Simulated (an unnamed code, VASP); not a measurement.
W: VASP beside the unnamed code

```
CELL_PARAMETERS angstrom
-1.50018 1.53672 1.53672
1.53672 -1.50018 1.53672
1.53672 1.53672 -1.50018
ATOMIC_POSITIONS crystal
W 0.00000 0.00000 0.00000
```

Change from the starting cell: equal engineering shear yz, xz and xy +0.0233, equal normal strain along x, y and z -0.0200.

Alike in both runs: task single point; functional LDA; k mesh 20 × 20 × 20; occupations gaussian, width 0.15 eV; no spin polarisation.

|  | VASP | unnamed code |
| --- | --- | --- |
| version | VASP 6.6.1 | unnamed code |
| potentials or method | VASP PAW LDA potentials, release 64 (W_sv) | scalar-relativistic, plane waves, PAW |
| plane-wave cutoff (eV) | 520 | 420 |
| valence electrons in the cell | 14 | 14 |

The unnamed code gave:

```
gap on the k mesh at the Fermi level (eV)                     : none
pressure (GPa)                                                : 23.3
traceless stress, the component that is largest in VASP (GPa) : -4.22
```

Task: Estimate VASP's values.

Result: gap on the k mesh at the Fermi level (eV): none; pressure (GPa): 25.8; traceless stress, the component that is largest in VASP (GPa): -4.31.

The unnamed code warns that its potentials were made for another functional, while VASP's fit it. LDA's correlation is that of Perdew and Zunger in VASP and of Perdew and Wang (1992) in the unnamed code. A gap of «none» marks a metal or a gap that the smearing closes.

Spin-orbit coupling is off throughout.

Run times:

|  | VASP | unnamed code |
| --- | --- | --- |
| wall time | not given | 7.9 s |
| run on | 1 core | 1 thread |
| processor | Intel Xeon Platinum 8559C (Emerald Rapids) | Arm Neoverse V1 |
| launch command | `mpirun -np 1 vasp_std > vasp.out` | `dft run input.yaml --threads 1 --pin off --max-ram 2048MiB --backend cpu --events-out ev --progress --plain --runs-dir out` |

Each run was timed once on a host shared with other jobs, which can slow it. A run may also have computed things that aren't shown. The unnamed code was a development build.
